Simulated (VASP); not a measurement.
# K (P-1) in VASP: single point with LDA

Aim: the single point of K with LDA.

Program: VASP 6.6.1. These are calculated values, not measurements. Logs are shortened: lines on timing, memory, paths and dates and some standing lists are left out, and cuts for length are marked.

## 1. The cell of the first run

The typed cell holds 1 atom: a = 10.189 Å, b = 9.798 Å, c = 4.010 Å, α = 91.26°, β = 90.20°, γ = 89.89°.

## 2. Single point, LDA (the cell strained at random)

INCAR reads:

```
SYSTEM = K
PREC = Accurate ; ENCUT = 520
EDIFF = 1E-6 ; ISMEAR = 1
SIGMA = 0.1 ; LREAL = .FALSE.
LASPH = .TRUE. ; NELM = 60
ALGO = Normal ; ISIF = 2
LWAVE = .FALSE. ; LCHARG = .FALSE.
NBANDS = 10
```

KPOINTS reads:

```
Automatic mesh
0
G
  3 3 6
  0 0 0
```

POSCAR reads:

```
K
1.0
   10.1886794196      0.0095985549     -0.0161290234
    0.0096222437      9.7972082680     -0.1006594602
   -0.0075581644     -0.0469026661      4.0096322597
K
1
Direct
    0.0038910000      0.0023660000     -0.0068400000
```

Potentials or basis: VASP PAW LDA potentials, release 64 (K_sv).

Run with:

```
> cat potpaw_LDA.64/K_sv/POTCAR > POTCAR
> mpirun -np 1 vasp_std > vasp.out
```

OUTCAR:

```text
SYSTEM = K
   PREC = Accurate
   ENCUT = 520
   EDIFF = 1E-6
   ISMEAR = 1
   LREAL = .FALSE.
   LASPH = .TRUE.
   NELM = 60
   ISIF = 2

 ion  position               nearest neighbor table
   1  0.004  0.002  0.993-

  LATTYP: Found a triclinic cell.
 ALAT       =     4.0099136953
 B/A-ratio  =     3.1233566972
 C/A-ratio  =     2.5408768072
 COS(alpha) =     0.0007096636
 COS(beta)  =     0.0034788055
 COS(gamma) =     0.6231490380

  Lattice vectors:

 A1 = (  -0.0075581644,  -0.0469026661,   4.0096322597)
 A2 = (  -0.0054940851,   9.7034029358,   7.9186050592)
 A3 = ( -10.1886794196,  -0.0095985549,   0.0161290234)

Analysis of symmetry for initial positions (statically):
=====================================================================
 Subroutine PRICEL returns:
 Original cell was already a primitive cell.

 Routine SETGRP: Setting up the symmetry group for a
 triclinic supercell.

 Subroutine GETGRP returns: Found  2 space group operations
 (whereof  1 operations were pure point group operations)
 out of a pool of  2 trial point group operations.

The static configuration has the point symmetry C_1 .
 The point group associated with its full space group is S_2 .

Analysis of symmetry for dynamics (positions and initial velocities):
=====================================================================
 Subroutine PRICEL returns:
 Original cell was already a primitive cell.

 Routine SETGRP: Setting up the symmetry group for a
 triclinic supercell.

 Subroutine GETGRP returns: Found  2 space group operations
 (whereof  1 operations were pure point group operations)
 out of a pool of  2 trial point group operations.

The dynamic configuration has the point symmetry C_1 .
 The point group associated with its full space group is S_2 .

 Subroutine INISYM returns: Found  2 space group operations
 (whereof  1 operations are pure point group operations),
 and found     1 'primitive' translations

----------------------------------------------------------------------------------------

                                     Primitive cell

  volume of cell :     400.1943

  direct lattice vectors                    reciprocal lattice vectors
    10.188679420  0.009598555 -0.016129023     0.098148527 -0.000094506  0.000183905
     0.009622244  9.797208268 -0.100659460    -0.000094280  0.102082252  0.001193929
    -0.007558164 -0.046902666  4.009632260     0.000392442  0.002562335  0.249430143

[... 86 lines left out ...]
   NFREE  =      0    steps in history (QN), initial steepest desc. (CG)
   ISIF   =      2    stress and relaxation
   ISYM   =      2    0-nonsym 1-usesym 2-fastsym
   POTIM  = 0.5000    time-step for ionic-motion
   TEBEG  =    0.0;   TEEND  =   0.0 temperature during run
   PSTRESS=    0.0 pullay stress
   NELECT =       9.0000    total number of electrons
   NUPDOWN=      -1.0000    fix difference up-down
   EMIN   =  10.00;   EMAX   =-10.00  energy-range for DOS
   EFERMI =   0.00;   METHOD = LEGACY
   ISMEAR =     1;   SIGMA  =   0.10  broadening in eV -4-tet -1-fermi 0-gaus
   EFERMI_NEDOS =   21; number of points for ismear=-14 and -15
   IALGO  =     38    algorithm
   IMIX   =      4    mixing-type and parameters
     AMIX     =   0.40;   BMIX     =  1.00
     AMIX_MAG =   1.60;   BMIX_MAG =  1.00
  volume/ion in A,a.u.               =     400.19      2700.64
  Fermi-wavevector in a.u.,A,eV,Ry     =   0.462096  0.873234  2.905287  0.213533
  Thomas-Fermi vector in A             =   1.449506
   LORBIT       =      0    0 simple, 1 ext, 2 COOP (PROOUT), +10 PAW based schemes
   GGA     = CA    functional components
   LHFCALC =     F    Hartree Fock is set to
   AEXX    =    0.0000 exact exchange contribution
   IVDW    =     0    specifies the selected vdW correction
   LEPSILON=     F    determine dielectric tensor
   LRPA    =     F    only Hartree local field effects (RPA)
 non-spin polarized calculation
 Methfessel and Paxton  Order N= 1 SIGMA  =   0.10
  energy-cutoff  :      520.00
  volume of cell :      400.19
 maximum number of plane-waves:     10807
 NGX is ok and might be reduce to    80
   NGX = 37   NGY = 37   NGZ = 15

 number of electron       8.9999999 magnetization

 Free energy of the ion-electron system (eV)
  ---------------------------------------------------
  ext. energy  EPLUGINS =         0.00000000
  ---------------------------------------------------
  free energy    TOTEN  =        -0.63056338 eV

  energy without entropy =       -0.63262690  energy(sigma->0) =       -0.63125122

 E-fermi :  -2.3630     XC(G=0):  -2.2161

 val. band max:       -2.4344939367   @ k =   0.3333   0.3333   0.1667
 cond. band min:      -1.5988472691   @ k =  -0.0000   0.0000   0.3333
 fundamental gap:      0.8356466676
 Fermi energy:        -2.3629629670

 k-point     1 :       0.0000    0.0000    0.0000
  band No.  band energies     occupation
      1     -34.3159      2.00000
      2     -18.0358      2.00000
      3     -18.0357      2.00000
      4     -17.9279      2.00000
      5      -2.8072      2.00000
      6      -0.7134     -0.00000
      7      -0.6587     -0.00000
      8      -0.2189      0.00000
      9       0.0158      0.00000
     10       0.6048      0.00000
[... 287 lines left out ...]
 k-point    24 :      -0.0000    0.0000    0.5000
  band No.  band energies     occupation
      1     -34.3049      2.00000
      2     -18.0946      2.00000
      3     -18.0174      2.00000
      4     -18.0173      2.00000
      5      -0.4052     -0.00000
      6      -0.1864      0.00000
      7       0.2962      0.00000
      8       0.3078      0.00000
      9       1.6490      0.00000
     10       1.7006      0.00000

 [... further k-points ...]

------------------------ aborting loop because EDIFF is reached ----------------------------------------

  FORCE on cell =-STRESS in cart. coord.  units (eV):
  Direction    XX          YY          ZZ          XY          YZ          ZX
  --------------------------------------------------------------------------------------
  -------------------------------------------------------------------------------------
  Total       -0.0159443     -0.0213203     -0.0139378     -0.0000278     -0.0001564      0.0000267
  in kB       -0.0638331     -0.0853559     -0.0558000     -0.0001113     -0.0006262      0.0001069
  external PRESSURE =      -0.0683296 kB  Pullay stress =       0.0000000 kB

 VOLUME and BASIS-vectors are now :
 -----------------------------------------------------------------------------
  energy-cutoff  :      520.00
  volume of cell :      400.19
      direct lattice vectors                 reciprocal lattice vectors
    10.188679420  0.009598555 -0.016129023     0.098148527 -0.000094506  0.000183905
     0.009622244  9.797208268 -0.100659460    -0.000094280  0.102082252  0.001193929
    -0.007558164 -0.046902666  4.009632260     0.000392442  0.002562335  0.249430143

 POSITION                                       TOTAL-FORCE (eV/Angst)
 -----------------------------------------------------------------------------------
      0.03216     -0.02336      3.98191        -0.000000     -0.000000      0.000000
 -----------------------------------------------------------------------------------
    total drift:                                0.000004      0.000003      0.000006

  FREE ENERGIE OF THE ION-ELECTRON SYSTEM (eV)
  ---------------------------------------------------
  free  energy   TOTEN  =        -0.6305633803 eV

  energy  without entropy=       -0.6326268976  energy(sigma->0) =       -0.63125122
```

Run time: 1.8 min. Hardware: 1 thread of Intel Xeon Platinum 8259CL at 2.50GHz (Skylake/Cascade Lake), shared host; peak memory 0.38 GiB.

Results:

```
Free energy            : -0.6306 eV
Pressure               : 0.0 GPa
Band gap on the k mesh : zero (an odd number of electrons rules out a gap without spin polarisation)
```

Levels at points of the mesh, in eV from the Fermi level:
| k point | band 2 | band 3 | band 4 | band 5 | band 6 | band 7 |
| --- | --- | --- | --- | --- | --- | --- |
| (0.00, 0.00, 0.00) | -15.67 | -15.67 | -15.56 | -0.44 | 1.65 | 1.70 |
| (0.00, 0.00, 0.50) | -15.73 | -15.65 | -15.65 | 1.96 | 2.18 | 2.66 |

Caveat: the cell differs from its parent crystal (the cell strained at random).

The gap in the log of VASP goes by the Fermi energy; the results here count the filled bands.